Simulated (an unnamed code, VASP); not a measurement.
## Two plane-wave programs on Ga2P2N

Contents of INCAR:

```
SYSTEM = Ga2P2N
PREC = Accurate ; ENCUT = 520
EDIFF = 1E-6 ; ISMEAR = 0
SIGMA = 0.05 ; LREAL = .FALSE.
LASPH = .TRUE. ; NELM = 120
ALGO = Normal ; ISIF = 2
LWAVE = .FALSE. ; LCHARG = .FALSE.
LDIPOL = .TRUE. ; IDIPOL = 3
DIPOL = 0.5 0.5 0.533 ; GGA = PE
IVDW = 12 ; NBANDS = 52
GGA_COMPAT = .FALSE. ; NELMDL = -8
```

File KPOINTS:

```
regular mesh
0
G
  7 5 1
  0 0 0
```

The input POSCAR:

```
Ga2P2N
1.0
    3.8540855100      0.0000000000      0.0000000000
    0.0000000000      5.4505000000      0.0000000000
    0.0000000000      0.0000000000     24.6011280734
Ga P N
4 4 2
Direct
    0.5000000000      0.5000000000      0.3658368825
    0.0000000000      0.0000000000      0.4441683560
    0.5000000000      0.5015991971      0.5263048442
    0.0000000000     -0.0626528750      0.5855998220
    0.0000000000      0.2500000000      0.3658368825
    0.5000000000      0.7500000000      0.4441683560
    0.0000000000      0.2545407607      0.5230311487
    0.5000000000      0.7236888751      0.6092839437
    0.5000000000      0.2356226781      0.7111757754
    0.5000000000      0.3064043267      0.7531587652
```

Input for the unnamed code:

```yaml
crystal:
  lattice:
    - [3.85408551, 0.0, 0.0]
    - [0.0, 5.4505, 0.0]
    - [0.0, 0.0, 24.6011280734]
  atoms:
    - { symbol: Ga, position: [0.5, 0.5, 0.3658368825] }
    - { symbol: P, position: [0.0, 0.25, 0.3658368825] }
    - { symbol: Ga, position: [0.0, 0.0, 0.444168356] }
    - { symbol: P, position: [0.5, 0.75, 0.444168356] }
    - { symbol: Ga, position: [0.5, 0.5015991971, 0.5263048442] }
    - { symbol: P, position: [0.0, 0.2545407607, 0.5230311487] }
    - { symbol: Ga, position: [0.0, -0.062652875, 0.585599822] }
    - { symbol: P, position: [0.5, 0.7236888751, 0.6092839437] }
    - { symbol: "N", position: [0.5, 0.2356226781, 0.7111757754] }
    - { symbol: "N", position: [0.5, 0.3064043267, 0.7531587652] }
basis:
  ecutwfc: 420.0
  fft_grid_basis: typed
kpoints:
  mp_grid: { grid: [7, 5, 1] }
hamiltonian:
  xc: pbe
  dispersion: d3bj
scf:
  occupations: { method: gaussian, width: 0.05 }
output:
  forces: true
  eigenvalues: true
  write_density: true
  volumetric_format: npy
  bader: true
efield:
  axis: 3
  dipole_correction: true
  ramp_width: 0.04
checkpoint:
  read: start.run
  write: ck
  compress: false
  write_wavefunctions: false
  write_every: 100000
```

Alike in both runs: task single point; functional PBE; dispersion D3(BJ); k mesh 7 × 5 × 1; occupations gaussian, width 0.05 eV; no spin polarisation.

```csv
,VASP,unnamed code
version,VASP 6.6.1,unnamed code
potentials or method,"VASP PAW PBE potentials, release 64 (Ga_d, P, N)","scalar-relativistic, plane waves, PAW"
plane-wave cutoff (eV),520,420
valence electrons in the cell,82,82
```

The unnamed code gave:

| Property | Result |
| --- | --- |
| gap on the k mesh at the Fermi level (eV) | 0.91 |
| rms of the force components (eV/Å) | 0.437 |

Problem. What did VASP give for the same quantities?

Solution. gap on the k mesh at the Fermi level (eV): 0.90; rms of the force components (eV/Å): 0.622.

One of these differences is far larger than is usual between the two programs; its cause wasn't traced.

Noted on VASP's run: the standard files for N, O and F lose accuracy on very short bonds.

Run times:

|  | unnamed code | VASP |
| --- | --- | --- |
| wall time | 47 s | not given |
| run on | 2 threads | 1 core |
| processor | AMD EPYC 9R45 (Zen 5) | virtual AMD Turin |
| launch command | `dft run input.yaml --threads 2 --pin off --max-ram 4423MiB --backend cpu --events-out ev --progress --plain --runs-dir out` | `mpirun -np 1 vasp_std > vasp.out` |

Each run was timed once on a shared host, so it is rough. A run may also have computed things that aren't shown. The unnamed code was a development build.
